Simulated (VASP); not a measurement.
# TiH (Fm-3m) in VASP: notebook, part 2 of 2

VASP 6.6.1.

**3. Relaxation of cell and atoms, r2SCAN**

This run uses another cell than the first one, of 9.13 Å³/atom.

Contents of POSCAR:

```
TiH
1.0
    0.0000000000      2.0896972200      2.0896972200
    2.0896972200      0.0000000000      2.0896972200
    2.0896972200      2.0896972200      0.0000000000
Ti H
1 1
Direct
    0.0000000000      0.0000000000      0.0000000000
    0.5000000000      0.5000000000      0.5000000000
```

Contents of INCAR.step1:

```
SYSTEM = TiH
  PREC = Accurate
  ENCUT = 600
  ISMEAR = 0
  SIGMA = 0.1
  LREAL = .FALSE.
  LASPH = .TRUE.
  NELM = 100
  GGA = PE
  ALGO = Normal
  EDIFF = 1E-4
  LWAVE = .TRUE.
  LCHARG = .FALSE.
```

Contents of INCAR.step2:

```
SYSTEM = TiH
  PREC = Accurate
  ENCUT = 600
  EDIFF = 1E-6
  ISMEAR = 0
  SIGMA = 0.1
  LREAL = .FALSE.
  LASPH = .TRUE.
  NELM = 100
  ALGO = Normal
  ISIF = 3
  LWAVE = .FALSE.
  LCHARG = .FALSE.
  METAGGA = R2SCAN
  LMIXTAU = .TRUE.
  IBRION = 2
  NSW = 100
  EDIFFG = -0.005
  ISTART = 1
```

Contents of KPOINTS:

```
Automatic mesh
0
G
  18 18 18
  0 0 0
```

Potentials or basis: VASP PAW PBE potentials, release 64 (Ti_sv, H).

Command:

```bash
$ cat potpaw_PBE.64/Ti_sv/POTCAR potpaw_PBE.64/H/POTCAR > POTCAR
$ cp INCAR.step1 INCAR
$ mpirun -np 1 vasp_std > vasp.out
$ cp INCAR.step2 INCAR
$ mpirun -np 1 vasp_std > vasp.out
```

OUTCAR:

```text
SYSTEM = TiH
   PREC = Accurate
   ENCUT = 600
   EDIFF = 1E-6
   ISMEAR = 0
   LREAL = .FALSE.
   LASPH = .TRUE.
   NELM = 100
   ISIF = 3
   METAGGA = R2SCAN
   IBRION = 2
   NSW = 100
   EDIFFG = -0.005
   ISTART = 1

 ion  position               nearest neighbor table
   1  0.000  0.000  0.000-
   2  0.500  0.500  0.500-

  LATTYP: Found a face centered cubic cell.
 ALAT       =     4.1793944400

  Lattice vectors:

 A1 = (   0.0000000000,   2.0896972200,   2.0896972200)
 A2 = (   2.0896972200,   0.0000000000,   2.0896972200)
 A3 = (   2.0896972200,   2.0896972200,   0.0000000000)

Analysis of symmetry for initial positions (statically):
=====================================================================
 Subroutine PRICEL returns:
 Original cell was already a primitive cell.

 Routine SETGRP: Setting up the symmetry group for a
 face centered cubic supercell.

 Subroutine GETGRP returns: Found 48 space group operations
 (whereof 48 operations were pure point group operations)
 out of a pool of 48 trial point group operations.

The static configuration has the point symmetry O_h .
[... 170 lines left out ...]
  Total        0.0172422      0.0172422      0.0172422     -0.0000000      0.0000000      0.0000000
  in kB        1.5136461      1.5136461      1.5136461     -0.0000000      0.0000000      0.0000000
  external PRESSURE =       1.5136461 kB  Pullay stress =       0.0000000 kB
[... 59 lines left out ...]
--------------------------------------- Ionic step        3  -------------------------------------------

 number of electron      12.9999996 magnetization

 Free energy of the ion-electron system (eV)
  ---------------------------------------------------
  ext. energy  EPLUGINS =         0.00000000
  ---------------------------------------------------
  free energy    TOTEN  =       -17.14233264 eV

  energy without entropy =      -17.13501498  energy(sigma->0) =      -17.13867381

 E-fermi :   8.8644     XC(G=0): -12.8166

 val. band max:        8.8504536470   @ k =   0.5000   0.3889   0.1111
 cond. band min:       8.8833824225   @ k =  -0.2778   0.1667   0.0556
 fundamental gap:      0.0329287755
 Fermi energy:         8.8643520396

 k-point     1 :       0.0000    0.0000    0.0000
  band No.  band energies     occupation
      1     -50.2178      2.00000
      2     -25.1058      2.00000
      3     -25.1058      2.00000
      4     -25.1057      2.00000
      5      -1.2461      2.00000
      6       9.5740      0.00000
      7       9.5740      0.00000
      8       9.5740      0.00000
      9      11.3819      0.00000
     10      11.3819      0.00000
[... 287 lines left out ...]
 k-point    24 :      -0.2222    0.0556    0.0000
  band No.  band energies     occupation
      1     -50.1634      2.00000
      2     -25.4198      2.00000
      3     -25.1630      2.00000
      4     -25.1358      2.00000
      5       0.3655      2.00000
      6       8.2881      2.00000
      7       9.6755      0.00000
      8       9.8703      0.00000
      9      11.0471      0.00000
     10      11.5811      0.00000

 [... further k-points ...]

------------------------ aborting loop because EDIFF is reached ----------------------------------------

  FORCE on cell =-STRESS in cart. coord.  units (eV):
  Direction    XX          YY          ZZ          XY          YZ          ZX
  --------------------------------------------------------------------------------------
  -------------------------------------------------------------------------------------
  Total       -0.0099215     -0.0099215     -0.0099215      0.0000000     -0.0000000      0.0000000
  in kB       -0.8704395     -0.8704395     -0.8704395      0.0000000     -0.0000000      0.0000000
  external PRESSURE =      -0.8704395 kB  Pullay stress =       0.0000000 kB
[... 17 lines left out ...]
  FREE ENERGIE OF THE ION-ELECTRON SYSTEM (eV)
  ---------------------------------------------------
  free  energy   TOTEN  =       -17.1423326445 eV

  energy  without entropy=      -17.1350149845  energy(sigma->0) =      -17.13867381

 reached required accuracy - stopping structural energy minimisation
```

OUTCAR.step1:

```text
SYSTEM = TiH
   PREC = Accurate
   ENCUT = 600
   ISMEAR = 0
   LREAL = .FALSE.
   LASPH = .TRUE.
[... 533 lines left out ...]
      0.00000      0.00000      0.00000        -0.000000      0.000000     -0.000000
      2.08970      2.08970      2.08970         0.000000     -0.000000      0.000000
 -----------------------------------------------------------------------------------
    total drift:                                0.000000     -0.000000     -0.000000

  FREE ENERGIE OF THE ION-ELECTRON SYSTEM (eV)
  ---------------------------------------------------
  free  energy   TOTEN  =       -11.8688710041 eV

  energy  without entropy=      -11.8593847910  energy(sigma->0) =      -11.86412790
```

OSZICAR.step1:

```text
N       E                     dE             d eps       ncg     rms          rms(c)
DAV:   1     0.859349595184E+02    0.85935E+02   -0.77120E+03  3902   0.165E+03
DAV:   2    -0.848663878223E+01   -0.94422E+02   -0.92685E+02  3960   0.352E+02
DAV:   3    -0.132578283591E+02   -0.47712E+01   -0.46800E+01  5612   0.827E+01
DAV:   4    -0.134236190223E+02   -0.16579E+00   -0.16197E+00  4892   0.127E+01
DAV:   5    -0.134286195478E+02   -0.50005E-02   -0.49982E-02  5448   0.185E+00    0.108E+01
DAV:   6    -0.118911275706E+02    0.15375E+01   -0.59991E+00  4046   0.331E+01    0.247E+00
DAV:   7    -0.118647354274E+02    0.26392E-01   -0.24621E-01  4498   0.449E+00    0.125E+00
DAV:   8    -0.118678687384E+02   -0.31333E-02   -0.45988E-02  5418   0.276E+00    0.330E-01
DAV:   9    -0.118690313078E+02   -0.11626E-02   -0.26076E-03  4574   0.594E-01    0.625E-02
DAV:  10    -0.118688716423E+02    0.15967E-03   -0.37229E-04  3786   0.201E-01    0.382E-02
DAV:  11    -0.118688710041E+02    0.63817E-06   -0.85789E-06  1968   0.350E-02
   1 F= -.11868871E+02 E0= -.11864128E+02  d E =-.948621E-02
```

It took 2.1 min on 1 thread of Intel Xeon 6975P-C (Granite Rapids), shared host; peak memory 0.19 GiB.

What came out:

```
Free energy                           : -17.1423 eV
Relaxed volume                        : 9.13 Å³/atom
Relaxed cell                          : a = 2.956 Å, b = 2.956 Å, c = 2.956 Å, α = 60.00°, β = 60.00°, γ = 60.00°
Space group after relaxing (to 0.1 Å) : Fm-3m (No. 225)
Energy gained by relaxing             : 0.0 meV/atom
Ionic steps                           : 3
Pressure after relaxing               : -0.1 GPa
Band gap on the k mesh                : zero (an odd number of electrons rules out a gap without spin polarisation)
```

Final structure:
```cif
data_structure
_symmetry_space_group_name_H-M 'P 1'
_symmetry_Int_Tables_number 1
_cell_length_a 2.9559
_cell_length_b 2.9559
_cell_length_c 2.9559
_cell_angle_alpha 60.000
_cell_angle_beta 60.000
_cell_angle_gamma 60.000
_cell_volume 18.26
loop_
_atom_site_label
_atom_site_type_symbol
_atom_site_fract_x
_atom_site_fract_y
_atom_site_fract_z
_atom_site_occupancy
Ti1 Ti 0.00000 0.00000 0.00000 1
H1 H 0.50000 0.50000 0.50000 1
```

Caveat: the PAW data sets were made with another functional, which shifts forces and pressure a little; an odd number of electrons without spin polarisation forces a metal; a magnetic or distorted state may lie lower.

**4. Relaxation of cell and atoms, r2SCAN, target pressure -1 GPa, at which the enthalpy is minimised**

This run uses another cell than the first one, of 9.18 Å³/atom.

Contents of POSCAR:

```
TiH
1.0
    0.0000000000      2.0937701049      2.0937701049
    2.0937701049      0.0000000000      2.0937701049
    2.0937701049      2.0937701049      0.0000000000
Ti H
1 1
Direct
    0.0000000000      0.0000000000      0.0000000000
    0.5000000000      0.5000000000      0.5000000000
```

Contents of INCAR.step1:

```
SYSTEM = TiH
PREC = Accurate
ENCUT = 600
ISMEAR = 0
SIGMA = 0.1
LREAL = .FALSE.
LASPH = .TRUE.
NELM = 80
GGA = PE
ALGO = Normal
EDIFF = 1E-4
LWAVE = .TRUE.
LCHARG = .FALSE.
```

Contents of INCAR.step2:

```
SYSTEM = TiH
PREC = Accurate
ENCUT = 600
EDIFF = 1E-6
ISMEAR = 0
SIGMA = 0.1
LREAL = .FALSE.
LASPH = .TRUE.
NELM = 80
ALGO = Normal
ISIF = 3
LWAVE = .FALSE.
LCHARG = .FALSE.
METAGGA = R2SCAN
LMIXTAU = .TRUE.
IBRION = 2
NSW = 70
EDIFFG = -0.008
PSTRESS = -10.0
ISTART = 1
```

Contents of KPOINTS:

```
regular mesh
0
G
  18 18 18
  0 0 0
```

Command:

```bash
$ cat potpaw_PBE.64/Ti_sv/POTCAR potpaw_PBE.64/H/POTCAR > POTCAR
$ cp INCAR.step1 INCAR
$ mpirun -np 1 vasp_std > vasp.out
$ cp INCAR.step2 INCAR
$ mpirun -np 1 vasp_std > vasp.out
```

Run time: 2.3 min. Hardware: 1 thread of Intel Xeon 6975P-C (Granite Rapids), shared host; peak memory 0.18 GiB.

The run converged. Its results:

- Free energy: -17.1420 eV
- Relaxed volume: 9.19 Å³/atom
- Relaxed cell: a = 2.962 Å, b = 2.962 Å, c = 2.962 Å, α = 60.00°, β = 60.00°, γ = 60.00°
- Space group after relaxing (to 0.1 Å): Fm-3m (No. 225)
- Energy change on relaxing (the run minimises the enthalpy): +0.1 meV/atom
- Ionic steps: 3
- Pressure after relaxing: -1.1 GPa
- Band gap on the k mesh: zero (an odd number of electrons rules out a gap without spin polarisation)

Step by step:
```tsv
step	energy change (eV)	largest force (eV/Å)	pressure (GPa)	volume (Å³)
1	0.0000	0.0000	-0.71	18.36
2	0.0003	0.0000	-1.23	18.40
3	0.0001	0.0000	-1.11	18.38
```

Final structure:
```cif
data_structure
_symmetry_space_group_name_H-M 'P 1'
_symmetry_Int_Tables_number 1
_cell_length_a 2.9624
_cell_length_b 2.9624
_cell_length_c 2.9624
_cell_angle_alpha 60.000
_cell_angle_beta 60.000
_cell_angle_gamma 60.000
_cell_volume 18.38
loop_
_atom_site_label
_atom_site_type_symbol
_atom_site_fract_x
_atom_site_fract_y
_atom_site_fract_z
_atom_site_occupancy
Ti1 Ti 0.00000 0.00000 0.00000 1
H1 H 0.50000 0.50000 0.50000 1
```

Levels at points of the mesh, in eV from the Fermi level:
```csv
k point,band 3,band 4,band 5,band 6,band 7,band 8,band 9,band 10
"(0.00, 0.00, 0.00)",-33.99,-33.99,-10.08,0.71,0.71,0.71,2.50,2.50
"(0.50, 0.00, 0.00)",-34.06,-34.06,-5.56,-3.31,0.45,0.45,3.46,3.46
"(0.50, 0.50, 0.00)",-34.20,-34.20,-7.17,-1.99,1.45,3.56,3.71,3.71
```

Caveat: the cell is relaxed towards a set pressure, so the run minimises the enthalpy, not the energy; the PAW data sets were made with another functional, which shifts forces and pressure a little; an odd number of electrons without spin polarisation forces a metal; a magnetic or distorted state may lie lower.

**5. Overview**

| cell | gap on the mesh (eV) | pressure (GPa) |
| --- | --- | --- |
| relaxed to 1 GPa from a = 2.942 Å, angles 60.0°, 2 atoms | none | 1.0 |
| relaxed from a = 2.955 Å, angles 60.0°, 2 atoms | none | -0.1 |
| relaxed to -1 GPa from a = 2.961 Å, angles 60.0°, 2 atoms | none | -1.1 |

Alike in all rows: task relaxation of cell and atoms; level r2SCAN; potentials or basis VASP PAW PBE potentials, release 64 (Ti_sv, H); no spin polarisation; k mesh 18 × 18 × 18; cutoff (eV) 600; smearing gaussian 0.1 eV.

Caveats: the PAW data sets were made with another functional, which shifts forces and pressure a little; an odd number of electrons without spin polarisation forces a metal; a magnetic or distorted state may lie lower; the cell is relaxed towards a set pressure, so the run minimises the enthalpy, not the energy (at least some runs).

Absolute energies hang on the potentials; compare differences alone.

The gap in the log of VASP goes by the Fermi energy; the results here count the filled bands.